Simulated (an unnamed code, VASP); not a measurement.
W: VASP beside the unnamed code

```xyz
1
Lattice="0.0000 1.9995 2.0909 1.9995 0.0000 2.0909 1.9995 1.9995 0.0000" Properties=species:S:1:pos:R:3 pbc="T T T"
W     0.0000    0.0000    0.0000
```

Change from the starting cell: strain -0.015 along x and y, +0.030 along z, atoms carried along.

Alike in both runs: task single point; functional PBEsol; k mesh 20 × 20 × 20; occupations gaussian, width 0.15 eV; no spin polarisation.

|  | VASP | unnamed code |
| --- | --- | --- |
| version | VASP 6.6.1 | unnamed code |
| potentials or method | VASP PAW PBE potentials, release 64 (W_sv) | scalar-relativistic, plane waves, PAW |
| plane-wave cutoff (eV) | 520 | 420 |
| valence electrons in the cell | 14 | 14 |

The unnamed code gave:

- gap on the k mesh at the Fermi level (eV): none
- pressure (GPa): -12.5
- traceless stress, the component that is largest in VASP (GPa): 6.67

Problem. Estimate VASP's values.

Solution. gap on the k mesh at the Fermi level (eV): none; pressure (GPa): -12.0; traceless stress, the component that is largest in VASP (GPa): 6.69.

VASP's potentials were made for PBE, not for PBEsol. A gap of «none» marks a metal or a gap that the smearing closes.

Spin-orbit coupling is off throughout.

Time and hardware:

- unnamed code: 5.3 s of wall time on 1 thread of an Arm Neoverse V2, started by `dft run input.yaml --threads 1 --pin off --max-ram 2560MiB --backend cpu --events-out ev --progress --plain --runs-dir out`.

Each time is that of a single run on a shared host, so it is rough. A run may also have computed things that aren't shown. The unnamed code was a development build. These times show the scale of the cost.
